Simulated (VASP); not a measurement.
**H: single point with PBEsol**

H:

```xyz
2
Lattice="-1.6915 1.6915 2.0585 1.6915 -1.6915 2.0585 1.6915 1.6915 -2.0585" Properties=species:S:1:pos:R:3 pbc="T T T"
H     0.0382    0.0016    3.7222
H     0.0000    0.0000    0.3711
```

This cell differs from its parent crystal: one atom moved.

```json
{"Program": "VASP 6.6.1", "Task": "single point", "Functional": "PBEsol", "Potentials or basis": "VASP PAW PBE potentials, release 64 (H)", "Cutoff": "500 eV", "k mesh": "10 × 10 × 10", "Occupations": "gaussian, width 0.02 eV", "Spin": "no spin polarisation", "Dipole correction": "no", "Further INCAR settings": "ALGO = Normal; EDIFF = 1e-06; NBANDS = 8"}
```

* Pressure: -0.5 GPa
* Largest force: 0.229 eV/Å
* Band gap on the k mesh: 8.37 eV (least direct gap 9.21 eV)

Forces in eV/Å, atoms in the order of the input:
```
H   -0.014 -0.001  0.229
H    0.014  0.001 -0.229
```

Stress tensor (GPa, compression positive):
```
-0.12  0.00  0.07
 0.00 -0.12  0.00
 0.07  0.00 -1.31
```

Levels at points of the mesh, in eV from the valence-band top:
| k point | band 1 | band 2 | band 3 | band 4 | band 5 |
| --- | --- | --- | --- | --- | --- |
| (0.00, 0.00, 0.00) | -2.51 | 13.44 | 16.56 | 23.19 | 23.20 |
| (0.50, 0.00, 0.00) | -0.86 | 8.47 | 16.64 | 18.30 | 19.97 |
| (0.00, 0.50, 0.00) | -0.88 | 8.57 | 16.67 | 18.09 | 19.98 |
| (0.00, 0.50, 0.50) | -0.86 | 8.47 | 16.64 | 18.32 | 19.96 |
| (0.50, 0.00, 0.50) | -0.84 | 8.37 | 16.60 | 18.57 | 19.93 |
| (0.50, 0.50, 0.00) | -0.64 | 10.28 | 13.57 | 15.89 | 18.65 |
| (0.00, 0.00, 0.50) | -0.64 | 10.28 | 13.57 | 15.89 | 18.65 |
| (0.50, 0.50, 0.50) | 0.00 | 9.66 | 15.11 | 15.76 | 15.76 |

Wall time 45 s on 1 thread of Intel Xeon 8481C, with other jobs on the host, peak memory 0.18 GiB.

Caveat: the cell differs from its parent crystal (one atom moved); this functional lacks dispersion, which holds the molecules together, so the pressure and a relaxed volume are unreliable; the PAW data sets were made with another functional, which shifts forces and pressure a little. A k mesh can miss the band edges.
